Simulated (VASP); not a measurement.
A run of VASP 6.6.1 is set up as follows.

Contents of INCAR:

```
PREC = Accurate
ENCUT = 520
EDIFF = 1E-6
ISMEAR = 0
SIGMA = 0.1
LREAL = F
LASPH = T
NELM = 100
ALGO = Normal
ISIF = 2
LWAVE = F
LCHARG = T
GGA = PE
LELF = T
LVHAR = T
NBANDS = 18
```

File KPOINTS:

```
Automatic mesh
0
Gamma
  15 15 6
```

POSCAR

```
As
1.0
    3.6143957408      0.0000000000      0.0000000000
   -1.8071978704      3.1301585308      0.0000000000
    0.0000000000      0.0000000000     10.6399821304
As
4
Direct
    0.0000000000      0.0000000000      0.9372612293
    0.0000000000      0.0000000000      0.4372612293
    0.3333333333      0.6666666667      0.0677387707
    0.6666666667      0.3333333333      0.5677387707
```

Potentials or basis: VASP PAW PBE potentials, release 64 (As).

Run with:

```bash
$ cat potpaw_PBE.64/As/POTCAR > POTCAR
$ mpirun -np 1 vasp_std > vasp.out
```

Question: Estimate the largest force.

Answer: 0.087 eV/Å.

Question: Estimate the band gap on the k mesh.

Answer: 0.66 eV (least direct gap 1.06 eV).

Stress tensor (GPa, compression positive):
```
0.20 0.00 0.00
0.00 0.20 0.00
0.00 0.00 0.35
```

Caveat: this functional lacks dispersion, which binds layers or chains, so the pressure and a relaxed spacing across them are unreliable. A k mesh can miss the band edges.

Cost: the PBE single point behind this (4 atoms in its input) took 3.4 min of wall time on one MPI rank of Intel Xeon Platinum 8488C (Sapphire Rapids). The host was shared, so the time is rough.
